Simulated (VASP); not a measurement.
Runs of VASP 6.6.1 on WS2 (Tungstenite). The structure is that of space group P-6m2 (No. 187), or close to it. The cells are those of the table. 

| task | spin | cell | gap on the mesh (eV) | largest force (eV/Å) |
| --- | --- | --- | --- | --- |
| single point | non-collinear, zero start, SOC | a = 3.159, b = 3.159, c = 32.300 Å, angles 90.0, 90.0, 120.0°, 3 atoms | - | 0.03 |
| single point | off | a = 3.159, b = 3.159, c = 32.300 Å, angles 90.0, 90.0, 120.0°, 3 atoms | (a) | - |
| single point | off | a = 3.154, b = 3.154, c = 32.300 Å, angles 90.0, 90.0, 120.0°, 3 atoms | 1.94 | 0.07 |
| relaxation of the atoms | off | atoms relaxed from a = 3.185, b = 3.185, c = 32.300 Å, angles 90.0, 90.0, 120.0°, 3 atoms | (b) | - |

Alike in all rows: level PBE+D3(BJ); potentials or basis VASP PAW PBE potentials, release 64 (S, W_sv); k mesh 12 × 12 × 1; cutoff (eV) 520; smearing gaussian 0.02 eV.

Question: Fill in the values left out.

Answer: (a) 1.92; (b) 1.81.

Caveats: spin-orbit coupling is left out, which moves the levels of the heavy elements (some runs).

A k mesh can miss the band edges, and rows without SOC leave out spin-orbit coupling on W.

Wall time of the runs with 3 atoms in the input: PBE+D3(BJ) relaxation, 1.9 min; PBE+D3(BJ) single point (2 runs), 2.2 to 3.3 min each; PBE+D3(BJ) single point with spin-orbit coupling, 17 min. They ran on one MPI rank of various AMD EPYC and Intel Xeon processors. Each time covers all that its run computed. The hosts were shared, so the times are rough.
